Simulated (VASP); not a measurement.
Wanted: the native input for a VASP 6.6.1 run.

```yaml
Task: single point
Functional: PBE
Potentials_or_basis: VASP PAW PBE potentials, release 64 (Ce)
Cutoff: 500 eV
k_mesh: 11 × 11 × 11
Occupations: methfessel-paxton, width 0.3 eV
Spin: no spin polarisation
Dipole_correction: no
Further_INCAR_settings: ALGO = Normal; EDIFF = 1e-06; NBANDS = 12
```

The structure of Ce lies in POSCAR:

```
Ce
1.0
    0.0000000000      2.3774557595      2.3774557595
    2.3774557595      0.0000000000      2.3774557595
    2.3774557595      2.3774557595      0.0000000000
Ce
1
Direct
    0.0000000000      0.0000000000      0.0000000000
```

One way to write it, as run:

INCAR

```
SYSTEM = Ce
  PREC = Accurate
  ENCUT = 500
  EDIFF = 1E-6
  ISMEAR = 1
  SIGMA = 0.3
  LREAL = .FALSE.
  LASPH = .TRUE.
  NELM = 200
  ALGO = Normal
  ISIF = 2
  LWAVE = .FALSE.
  LCHARG = .FALSE.
  GGA = PE
  NBANDS = 12
  GGA_COMPAT = .FALSE.
  LMAXMIX = 6
```

KPOINTS

```
regular mesh
0
G
  11 11 11
  0 0 0
```

Potentials or basis: VASP PAW PBE potentials, release 64 (Ce).

Run with:

```bash
$ cat potpaw_PBE.64/Ce/POTCAR > POTCAR
$ mpirun -np 1 vasp_std > vasp.out
```

It gave:

- Pressure: -1.2 GPa
- Band gap on the k mesh: zero (bands 6 and 7 overlap by 0.32 eV)

Caveat: spin-orbit coupling is left out, which moves the levels of the heavy elements; semilocal functionals describe open f shells poorly, which spoils levels, moments and volumes.

Wall time 30 s on 1 thread of Intel(R) Xeon(R) Processor (Emerald Rapids) (shared host), peak memory 0.18 GiB.
